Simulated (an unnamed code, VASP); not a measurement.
## Sb in VASP and in the unnamed code

```
Sb
1.0
     3.08334    0.00000    0.00000
     0.00000    3.08334    0.00000
     0.00000    0.00000    3.08334
Sb
1
Direct
  0.00000 0.00000 0.00000
```

Alike in both runs: task single point; functional LDA; k mesh 6 × 6 × 6; occupations gaussian, width 0.1 eV; no spin polarisation.

|  | VASP | unnamed code |
| --- | --- | --- |
| version | VASP 6.6.1 | unnamed code |
| potentials or method | VASP PAW LDA potentials, release 64 (Sb), cutoff 500 eV | scalar-relativistic, plane waves, PAW |
| valence electrons in the cell | 5 | 15 |

|  | VASP | unnamed code | unnamed code less VASP |
| --- | --- | --- | --- |
| gap on the k mesh at the Fermi level (eV) | none | none | - |
| pressure (GPa) | -1.8 | -1.8 | -0.05 |

LDA's correlation is that of Perdew and Zunger in VASP and of Perdew and Wang (1992) in the unnamed code. A gap of «none» marks a metal or a gap that the smearing closes. VASP's potentials hold 5 valence electrons a cell and the unnamed code's 15, so a difference there can come from the potentials and not from the codes.

Spin-orbit coupling is off throughout.

Time and hardware:

- unnamed code: 0.37 s of wall time on 4 threads of an AMD EPYC 7R43 (Zen 3), started by `dft run input.yaml --threads 4 --pin off --max-ram 10240MiB --backend cpu --events-out ev --progress --plain --runs-dir out`.

Each time is that of a single run on a shared host, so it is rough. A time includes anything else that the run computed. The unnamed code was a development build.
